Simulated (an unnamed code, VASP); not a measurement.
**Two plane-wave programs on GeSe**

```xyz
8
Lattice="11.0103 0.0000 0.0000 0.0000 3.8043 0.0000 0.0000 0.0000 4.5364" Properties=species:S:1:pos:R:3 pbc="T T T"
Ge    1.3811    2.8532    4.0194
Ge    6.8863    2.8532    2.7852
Ge    4.1240    0.9511    1.7512
Ge    9.6292    0.9511    0.5170
Se    9.3765    2.8532    2.2128
Se    3.8714    2.8532    0.0553
Se    7.1389    0.9511    4.4810
Se    1.6338    0.9511    2.3235
```

Alike in both runs: task single point; functional PBE; k mesh 2 × 6 × 6; no spin polarisation.

|  | VASP | unnamed code |
| --- | --- | --- |
| version | VASP 6.6.1 | unnamed code |
| potentials or method | VASP PAW PBE potentials, release 64 (Ge_d, Se) | plane waves, PAW |
| plane-wave cutoff (eV) | 500 | 420 |
| occupations | gaussian, width 0.01 eV | fixed |
| valence electrons in the cell | 80 | 120 |

The unnamed code gave:

```
gap on the k mesh at the Fermi level (eV)                     : 0.83
pressure (GPa)                                                : 2.3
traceless stress, the component that is largest in VASP (GPa) : 0.30
rms of the force components (eV/Å)                            : 0.141
```

Task: What did VASP give for the same quantities?

Result: gap on the k mesh at the Fermi level (eV): 0.82; pressure (GPa): 2.3; traceless stress, the component that is largest in VASP (GPa): 0.31; rms of the force components (eV/Å): 0.153.

Atom by atom the forces differ by 0.011 eV/Å (rms over components). VASP's potentials hold 80 valence electrons a cell and the unnamed code's 120, so a difference there can come from the potentials and not from the codes.

Cost of the runs:

|  | VASP | unnamed code |
| --- | --- | --- |
| wall time | not given | 19 s |
| run on | 1 core | 2 threads |
| processor | virtual AMD Turin | Arm Neoverse V1 |
| launch command | `mpirun -np 1 vasp_std > vasp.out` | `dft run input.yaml --threads 2 --pin off --max-ram 3686MiB --backend cpu --events-out ev --progress --plain --runs-dir out` |

Each time is that of a single run on a shared host, so it is rough. A time includes anything else that the run computed. The unnamed code was a development build.
